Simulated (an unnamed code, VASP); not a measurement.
Two plane-wave programs on WC4

```
CELL_PARAMETERS angstrom
-2.22954 2.22954 2.51583
2.22954 -2.22954 2.51583
2.22954 2.22954 -2.51583
ATOMIC_POSITIONS crystal
W 0.83531 0.83531 0.00000
C 0.47896 0.19261 0.50033
C 0.69228 0.97864 0.49967
C 0.19261 0.69228 0.71365
C 0.97864 0.47896 0.28635
```

Alike in both runs: functional PBE; k mesh 4 × 4 × 4; occupations gaussian, width 0.2 eV; no spin polarisation.

The unnamed code relaxed the structure, and its values are those at the end. VASP's run is a single point on that final structure, the one shown.

|  | VASP | unnamed code |
| --- | --- | --- |
| version | VASP 6.6.1 | unnamed code |
| potentials or method | VASP PAW PBE potentials, release 64 (W_sv, C_h) | scalar-relativistic, plane waves, PAW |
| plane-wave cutoff (eV) | 1300 | 420 |
| valence electrons in the cell | 30 | 30 |

The unnamed code gave:

- gap on the k mesh at the Fermi level (eV): none
- pressure (GPa): 0.1
- rms of the force components (eV/Å): 0.031

Q: Which values does VASP return?

A: gap on the k mesh at the Fermi level (eV): none; pressure (GPa): 0.4; rms of the force components (eV/Å): 0.038.

A gap of «none» marks a metal or a gap that the smearing closes.

The k mesh is coarse, so the values compare programs but aren't converged. Spin-orbit coupling is off throughout.

Time and hardware:

|  | unnamed code | VASP |
| --- | --- | --- |
| wall time | 9.7 s | not given |
| run on | 1 thread | 1 core |
| processor | AMD EPYC 9R45 (Zen 5) | AMD EPYC 7R13 (Zen 3) |
| launch command | `dft run input.yaml --threads 1 --pin off --max-ram 2560MiB --backend cpu --events-out ev --progress --plain --runs-dir out` | `mpirun -np 1 vasp_std > vasp.out` |

Each run was timed once on a shared host, so it is rough. The unnamed code's time covers its whole relaxation, of 9 steps. The unnamed code was a development build.
